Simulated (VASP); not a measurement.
Crystal: Nb.

```xyz
1
Lattice="-1.6549 1.6549 1.6549 1.6549 -1.6549 1.6549 1.6549 1.6549 -1.6549" Properties=species:S:1:pos:R:3 pbc="T T T"
Nb    0.0000    0.0000    0.0000
```

Base run:

| Item | Value |
| --- | --- |
| Program | VASP 6.6.1 |
| Functional | PBEsol |
| Potentials or basis | VASP PAW PBE potentials, release 64 (Nb_sv) |
| Cutoff | 500 eV |
| k mesh | 16 × 16 × 16 |
| Occupations | fermi-dirac, width 0.08 eV |
| Spin | no spin polarisation |

Its results: band gap on the k mesh zero (an odd number of electrons rules out a gap without spin polarisation); pressure -6.3 GPa.

Problem. The run is repeated on the same cell with these changes: functional from PBEsol to r2SCAN; cutoff from 500 eV to 550 eV. What comes out?

Solution. Band gap on the k mesh zero (an odd number of electrons rules out a gap without spin polarisation); pressure -1.3 GPa.

Caveats: the PAW data sets were made with another functional, which shifts forces and pressure a little; the cell stands under tension (at least some runs).

Wall times: PBEsol single point, 26 s; r2SCAN single point, 84 s. They ran on one MPI rank of Intel Xeon 8481C. Launch command: `mpirun -np 1 vasp_std > vasp.out`. Each time covers all that its run computed. The hosts were shared with other jobs.
